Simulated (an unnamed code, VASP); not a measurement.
## Two plane-wave programs on ZnS

File INCAR:

```
PREC = Accurate
ENCUT = 500
EDIFF = 1E-7
ISMEAR = -1
SIGMA = 0.05
LREAL = F
LASPH = T
NELM = 120
ALGO = Normal
ISIF = 3
LWAVE = F
LCHARG = F
GGA = LIBXC
LIBXC1 = GGA_X_B88
LIBXC2 = GGA_C_PBE
IBRION = 2
NSW = 60
EDIFFG = -0.01
GGA_COMPAT = F
NELMIN = 4
```

File KPOINTS:

```
regular mesh
0
Gamma
  8 8 2
```

Contents of POSCAR:

```
ZnS
1.0
    3.8120000000      0.0000000000      0.0000000000
   -1.9060000000      3.3012888392      0.0000000000
    0.0000000000      0.0000000000     18.6899900000
Zn S
6 6
Direct
    0.3333333333      0.6666666667      0.8333300000
    0.6666666667      0.3333333333      0.3333300000
    0.6666666667      0.3333333333      0.6666700000
    0.3333333333      0.6666666667      0.1666700000
    0.0000000000      0.0000000000      0.5000000000
    0.0000000000      0.0000000000      0.0000000000
    0.3333333333      0.6666666667      0.9583300000
    0.6666666667      0.3333333333      0.4583300000
    0.6666666667      0.3333333333      0.7916700000
    0.3333333333      0.6666666667      0.2916700000
    0.0000000000      0.0000000000      0.6250000000
    0.0000000000      0.0000000000      0.1250000000
```

Contents of input.yaml:

```yaml
crystal:
  lattice:
    - [3.812, 0.0, 0.0]
    - [-1.906, 3.3012888392, 0.0]
    - [0.0, 0.0, 18.68999]
  atoms:
    - { symbol: Zn, position: [0.3333333333, 0.6666666667, 0.83333] }
    - { symbol: Zn, position: [0.6666666667, 0.3333333333, 0.33333] }
    - { symbol: Zn, position: [0.6666666667, 0.3333333333, 0.66667] }
    - { symbol: Zn, position: [0.3333333333, 0.6666666667, 0.16667] }
    - { symbol: Zn, position: [0.0, 0.0, 0.5] }
    - { symbol: Zn, position: [0.0, 0.0, 0.0] }
    - { symbol: S, position: [0.3333333333, 0.6666666667, 0.95833] }
    - { symbol: S, position: [0.6666666667, 0.3333333333, 0.45833] }
    - { symbol: S, position: [0.6666666667, 0.3333333333, 0.79167] }
    - { symbol: S, position: [0.3333333333, 0.6666666667, 0.29167] }
    - { symbol: S, position: [0.0, 0.0, 0.625] }
    - { symbol: S, position: [0.0, 0.0, 0.125] }
hamiltonian:
  xc: { exchange: b88, correlation: pbe }
  pseudopotentials: { kind: paw }
kpoints:
  mp_grid: { grid: [8, 8, 2] }
scf:
  occupations: { method: fermi_dirac, width: 0.05 }
output:
  forces: true
  stress: true
relax:
  f_tol: 0.01
  max_steps: 40
  cell: { stress_tol: 0.05 }
```

Alike in both runs: task relaxation of cell and atoms; functional b88 exchange, pbe correlation; k mesh 8 × 8 × 2; occupations fermi-dirac, width 0.05 eV; no spin polarisation.

|  | VASP | unnamed code |
| --- | --- | --- |
| version | VASP 6.6.1 | unnamed code |
| potentials or method | VASP PAW PBE potentials, release 64 (Zn, S) | unnamed-code PAW |
| plane-wave cutoff (eV) | 500 | 420 |
| valence electrons in the cell | 108 | 108 |

```tsv
	VASP	unnamed code	unnamed code less VASP
relaxed volume (Å³/atom)	20.18	20.14	-0.036
relaxed length of the cell vector where the two differ most in proportion (Å)	3.849	3.846	-0.0025
```

VASP's potentials were made for PBE, not for b88 exchange, pbe correlation.

Noted on the unnamed code's run: the plane-wave basis is chosen anew once the cell has moved, so the energies of steps on either side of that aren't comparable.

Cost of the runs:

- unnamed code: 116 s of wall time on 2 threads of an AMD EPYC (Zen 3), started by `dft run input.yaml --threads 2 --pin off --max-ram 5120MiB --backend cpu --events-out ev --progress --plain --runs-dir out`.

Each time is that of a single run on a host shared with other jobs, which can slow it. The unnamed code's time covers its whole relaxation, of 4 steps. The unnamed code was a development build. These times show the scale of the cost.
